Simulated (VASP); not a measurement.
Write the native input for VASP 6.6.1 that does the following.

```yaml
Task: single point
Functional: LDA
Potentials_or_basis: VASP PAW LDA potentials, release 64 (Al, Ga_d, N_h)
Cutoff: 1330 eV
k_mesh: 8 × 8 × 6
Occupations: gaussian, width 0.05 eV
Spin: no spin polarisation
Dipole_correction: no
Further_INCAR_settings: ALGO = Normal; EDIFF = 1e-06; NBANDS = 21
```

The structure of AlGaN2 lies in POSCAR:

```
AlGaN2
1.0
    3.0466507372      0.0000000000      0.0000000000
    0.0000000000      3.0466507372      0.0000000000
    0.0000000000      0.0000000000      4.3574803709
Al Ga N
1 1 2
Direct
    0.5000000000      0.5000000000      0.5000000000
    0.0000000000      0.0000000000      0.0000000000
    0.5000000000      0.0000000000      0.7382648100
    0.0000000000      0.5000000000      0.2617351900
```

This cell differs from its parent crystal: strain -0.030 along x and y, -0.015 along z.

One way to write it, as run:

INCAR

```
PREC = Accurate
ENCUT = 1330
EDIFF = 1E-6
ISMEAR = 0
SIGMA = 0.05
LREAL = False
LASPH = True
NELM = 120
ALGO = Normal
ISIF = 2
LWAVE = False
LCHARG = True
LELF = True
LVHAR = True
NBANDS = 21
GGA_COMPAT = False
```

KPOINTS

```
Automatic mesh
0
Gamma
  8 8 6
```

Potentials or basis: VASP PAW LDA potentials, release 64 (Al, Ga_d, N_h).

Run with:

```bash
$ cat potpaw_LDA.64/Al/POTCAR potpaw_LDA.64/Ga_d/POTCAR potpaw_LDA.64/N_h/POTCAR > POTCAR
$ mpirun -np 1 vasp_std > vasp.out
```

Results of the run:

* Pressure: 12.6 GPa
* Largest force: 0.208 eV/Å
* Band gap on the k mesh: 3.20 eV (least direct gap 3.42 eV)

Caveat: the cell differs from its parent crystal (strain -0.030 along x and y, -0.015 along z); the cell stands under pressure.

Run time: 3.7 min on 1 thread of Intel(R) Xeon(R) Platinum 8259CL CPU @ 2.50GHz (Skylake/Cascade Lake), on a shared host, peak memory 0.35 GiB.
